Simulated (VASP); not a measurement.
# ZnS (F-43m) in VASP: single point with PBEsol

Aim: the single point of ZnS with PBEsol.

Everything below comes from runs of VASP 6.6.1. Logs are shortened: lines on timing, memory, paths and dates and some standing lists are left out, and cuts for length are marked.

## 1. The cell of the first run

The structure is cubic, space group F-43m (No. 216). The conventional cell has a = 5.356 Å, b = 5.356 Å, c = 5.356 Å, α = 90.00°, β = 90.00°, γ = 90.00°. Zn (site symmetry -43m) has 4 S at 2.32 Å within 3.1 Å. Within 3.1 Å of S (site symmetry -43m) lie 4 Zn at 2.32 Å.

## 2. Single point, PBEsol

The input, INCAR:

```
SYSTEM = ZnS
ALGO     = Normal         ! electronic algorithm
EDIFF    = 1E-6           ! SCF threshold, eV
ENCUT    = 500            ! plane-wave cutoff, eV
GGA      = PS             ! functional
GGA_COMPAT= .FALSE.      
ISIF     = 2              ! what is computed and relaxed
ISMEAR   = 0              ! smearing method
LASPH    = .TRUE.         ! aspherical terms in the spheres
LCHARG   = .TRUE.         ! write CHGCAR
LELF     = .TRUE.         ! ELF
LREAL    = .FALSE.        ! projectors in reciprocal space
LVHAR    = .TRUE.       
LWAVE    = .FALSE.        ! write WAVECAR
NBANDS   = 16             ! bands
NELM     = 120            ! most SCF steps
PREC     = Accurate       ! precision mode
SIGMA    = 0.02           ! smearing width, eV
```

The input, KPOINTS:

```
k-points
0
G
  10 10 10
  0 0 0
```

The input, POSCAR:

```
ZnS
1.0
    0.0000000000      2.6780454799      2.6780454799
    2.6780454799      0.0000000000      2.6780454799
    2.6780454799      2.6780454799      0.0000000000
Zn S
1 1
Direct
    0.0000000000      0.0000000000      0.0000000000
    0.7500000000      0.7500000000      0.7500000000
```

Potentials or basis: VASP PAW PBE potentials, release 64 (Zn, S).

On the command line:

```bash
> cat potpaw_PBE.64/Zn/POTCAR potpaw_PBE.64/S/POTCAR > POTCAR
> mpirun -np 1 vasp_std > vasp.out
```

OUTCAR:

```text
SYSTEM = ZnS
   EDIFF = 1E-6
   ENCUT = 500
   GGA = PS
   ISIF = 2
   ISMEAR = 0
   LASPH = .TRUE.
   LREAL = .FALSE.
   NELM = 120
   PREC = Accurate

 ion  position               nearest neighbor table
   1  0.000  0.000  0.000-   2 2.32   2 2.32   2 2.32   2 2.32
   2  0.750  0.750  0.750-   1 2.32   1 2.32   1 2.32   1 2.32

  LATTYP: Found a face centered cubic cell.
 ALAT       =     5.3560909598

  Lattice vectors:

 A1 = (   0.0000000000,   2.6780454799,   2.6780454799)
 A2 = (   2.6780454799,   0.0000000000,   2.6780454799)
 A3 = (   2.6780454799,   2.6780454799,   0.0000000000)

Analysis of symmetry for initial positions (statically):
=====================================================================
 Subroutine PRICEL returns:
 Original cell was already a primitive cell.

 Routine SETGRP: Setting up the symmetry group for a
 face centered cubic supercell.

 Subroutine GETGRP returns: Found 24 space group operations
 (whereof 24 operations were pure point group operations)
 out of a pool of 48 trial point group operations.

The static configuration has the point symmetry T_d .

Analysis of symmetry for dynamics (positions and initial velocities):
=====================================================================
 Subroutine PRICEL returns:
 Original cell was already a primitive cell.

 Routine SETGRP: Setting up the symmetry group for a
 face centered cubic supercell.

 Subroutine GETGRP returns: Found 24 space group operations
 (whereof 24 operations were pure point group operations)
 out of a pool of 48 trial point group operations.

The dynamic configuration has the point symmetry T_d .

 Subroutine INISYM returns: Found 24 space group operations
 (whereof 24 operations are pure point group operations),
 and found     1 'primitive' translations

----------------------------------------------------------------------------------------

                                     Primitive cell

  volume of cell :      38.4135

  direct lattice vectors                    reciprocal lattice vectors
     0.000000000  2.678045480  2.678045480    -0.186703327  0.186703327  0.186703327
     2.678045480  0.000000000  2.678045480     0.186703327 -0.186703327  0.186703327
     2.678045480  2.678045480  0.000000000     0.186703327  0.186703327 -0.186703327

  length of vectors
     3.787328238  3.787328238  3.787328238     0.323379648  0.323379648  0.323379648

  position of ions in fractional coordinates (direct lattice)
     0.000000000  0.000000000  0.000000000
     0.750000000  0.750000000  0.750000000

[... 77 lines left out ...]
   LREAL  =      F    real-space projection
   EDIFFG = 0.1E-04   stopping-criterion for IOM
   NSW    =      0    number of steps for IOM
   IBRION =     -1    ionic relax: 0-MD 1-quasi-New 2-CG
   NFREE  =      0    steps in history (QN), initial steepest desc. (CG)
   ISIF   =      2    stress and relaxation
   ISYM   =      2    0-nonsym 1-usesym 2-fastsym
   POTIM  = 0.5000    time-step for ionic-motion
   TEBEG  =    0.0;   TEEND  =   0.0 temperature during run
   PSTRESS=    0.0 pullay stress
   NELECT =      18.0000    total number of electrons
   NUPDOWN=      -1.0000    fix difference up-down
   EMIN   =  10.00;   EMAX   =-10.00  energy-range for DOS
   EFERMI =   0.00;   METHOD = LEGACY
   ISMEAR =     0;   SIGMA  =   0.02  broadening in eV -4-tet -1-fermi 0-gaus
   EFERMI_NEDOS =   21; number of points for ismear=-14 and -15
   IALGO  =     38    algorithm
   IMIX   =      4    mixing-type and parameters
     AMIX     =   0.40;   BMIX     =  1.00
     AMIX_MAG =   1.60;   BMIX_MAG =  1.00
  volume/ion in A,a.u.               =      19.21       129.61
  Fermi-wavevector in a.u.,A,eV,Ry     =   1.271563  2.402905 21.998869  1.616871
  Thomas-Fermi vector in A             =   2.404489
   LORBIT       =      0    0 simple, 1 ext, 2 COOP (PROOUT), +10 PAW based schemes
   GGA     = PS    functional components
   LHFCALC =     F    Hartree Fock is set to
   AEXX    =    0.0000 exact exchange contribution
   IVDW    =     0    specifies the selected vdW correction
   LEPSILON=     F    determine dielectric tensor
   LRPA    =     F    only Hartree local field effects (RPA)
 non-spin polarized calculation
 Gauss-broadening in eV      SIGMA  =   0.02
  energy-cutoff  :      500.00
  volume of cell :       38.41
 maximum number of plane-waves:       990
   NGX = 13   NGY = 13   NGZ = 13

 number of electron      18.0000016 magnetization

 Free energy of the ion-electron system (eV)
  ---------------------------------------------------
  ext. energy  EPLUGINS =         0.00000000
  ---------------------------------------------------
  free energy    TOTEN  =        -7.58869740 eV

  energy without entropy =       -7.58869740  energy(sigma->0) =       -7.58869740

 E-fermi :   2.4120     XC(G=0):  -9.9759

 val. band max:        2.2664660256   @ k =   0.0000   0.0000   0.0000
 cond. band min:       4.3600958446   @ k =   0.0000   0.0000   0.0000
 fundamental gap:      2.0936298191
 Fermi energy:         2.4120041856

 k-point     1 :       0.0000    0.0000    0.0000
  band No.  band energies     occupation
      1     -11.0799      2.00000
      2      -4.2172      2.00000
      3      -4.2172      2.00000
      4      -4.2172      2.00000
      5      -3.6859      2.00000
      6      -3.6859      2.00000
[... 433 lines left out ...]
      3      -3.9568      2.00000
      4      -3.9489      2.00000
      5      -3.6658      2.00000
      6      -3.6242      2.00000
[... 8 lines left out ...]
     15      15.6888      0.00000
     16      18.2082      0.00000

 [... further k-points ...]

------------------------ aborting loop because EDIFF is reached ----------------------------------------

  FORCE on cell =-STRESS in cart. coord.  units (eV):
  Direction    XX          YY          ZZ          XY          YZ          ZX
  --------------------------------------------------------------------------------------
  -------------------------------------------------------------------------------------
  Total        0.0489486      0.0489486      0.0489486     -0.0000000     -0.0000000     -0.0000000
  in kB        2.0415828      2.0415828      2.0415828     -0.0000000     -0.0000000     -0.0000000
  external PRESSURE =       2.0415828 kB  Pullay stress =       0.0000000 kB

 VOLUME and BASIS-vectors are now :
 -----------------------------------------------------------------------------
  energy-cutoff  :      500.00
  volume of cell :       38.41
      direct lattice vectors                 reciprocal lattice vectors
     0.000000000  2.678045480  2.678045480    -0.186703327  0.186703327  0.186703327
     2.678045480  0.000000000  2.678045480     0.186703327 -0.186703327  0.186703327
     2.678045480  2.678045480  0.000000000     0.186703327  0.186703327 -0.186703327

 POSITION                                       TOTAL-FORCE (eV/Angst)
 -----------------------------------------------------------------------------------
      0.00000      0.00000      0.00000        -0.000000     -0.000000     -0.000000
      4.01707      4.01707      4.01707         0.000000      0.000000      0.000000
 -----------------------------------------------------------------------------------
    total drift:                               -0.000001     -0.000001     -0.000001

  FREE ENERGIE OF THE ION-ELECTRON SYSTEM (eV)
  ---------------------------------------------------
  free  energy   TOTEN  =        -7.5886973993 eV

  energy  without entropy=       -7.5886973993  energy(sigma->0) =       -7.58869740
```

OSZICAR:

```text
N       E                     dE             d eps       ncg     rms          rms(c)
DAV:   1     0.879460807151E+02    0.87946E+02   -0.88696E+03  1504   0.132E+03
DAV:   2    -0.215834265971E+01   -0.90104E+02   -0.84374E+02  1688   0.258E+02
DAV:   3    -0.793658415424E+01   -0.57782E+01   -0.57525E+01  1864   0.641E+01
DAV:   4    -0.799611896207E+01   -0.59535E-01   -0.59516E-01  1896   0.667E+00
DAV:   5    -0.799677919021E+01   -0.66023E-03   -0.66022E-03  1896   0.687E-01    0.702E+00
DAV:   6    -0.761279121169E+01    0.38399E+00   -0.79345E-01  2192   0.328E+01    0.551E+00
DAV:   7    -0.759219481140E+01    0.20596E-01   -0.23849E-01  1808   0.492E+00    0.263E+00
DAV:   8    -0.758881429718E+01    0.33805E-02   -0.53176E-03  2096   0.994E-01    0.610E-01
DAV:   9    -0.758862239691E+01    0.19190E-03   -0.10132E-03  1888   0.268E-01    0.935E-02
DAV:  10    -0.758870651349E+01   -0.84117E-04   -0.16365E-04  1872   0.915E-02    0.240E-02
DAV:  11    -0.758869705023E+01    0.94633E-05   -0.29218E-05  1808   0.435E-02    0.483E-03
DAV:  12    -0.758869739932E+01   -0.34909E-06   -0.34495E-06  1848   0.135E-02
   1 F= -.75886974E+01 E0= -.75886974E+01  d E =-.340553E-27
```

stdout:

```text
POSCAR found type information on POSCAR ZnS
 POSCAR found :  2 types and       2 ions
 scaLAPACK will be used
 -----------------------------------------------------------------------------
|                                                                             |
|                                                                             |
|     You enforced a specific xc type in the INCAR file but a different       |
|     I HOPE YOU KNOW WHAT YOU ARE DOING!                                     |
|                                                                             |
 -----------------------------------------------------------------------------

 LDA part: xc-table for (Slater+PW92), standard interpolation
 POSCAR, INCAR and KPOINTS ok, starting setup
 FFT: planning ... GRIDC
 FFT: planning ... GRID_SOFT
 FFT: planning ... GRID
 WAVECAR not read
 entering main loop
```

Wall time 20 s (1 thread of AMD EPYC 7R13 (Zen 3), shared host); peak memory 0.14 GiB.

Results:

| Item | Value |
| --- | --- |
| Free energy | -7.5887 eV |
| Pressure | 0.2 GPa |
| Band gap on the k mesh | 2.09 eV |

Levels at points of the mesh, in eV from the valence-band top:
```tsv
k point	band 7	band 8	band 9	band 10	band 11	band 12
(0.00, 0.00, 0.00)	0.00	0.00	0.00	2.09	6.29	6.29
(0.50, 0.00, 0.00)	-5.54	-0.92	-0.92	3.25	6.82	6.82
(0.50, 0.50, 0.00)	-4.71	-2.35	-2.35	3.18	3.96	11.02
```

Caveat: the PAW data sets were made with another functional, which shifts forces and pressure a little.
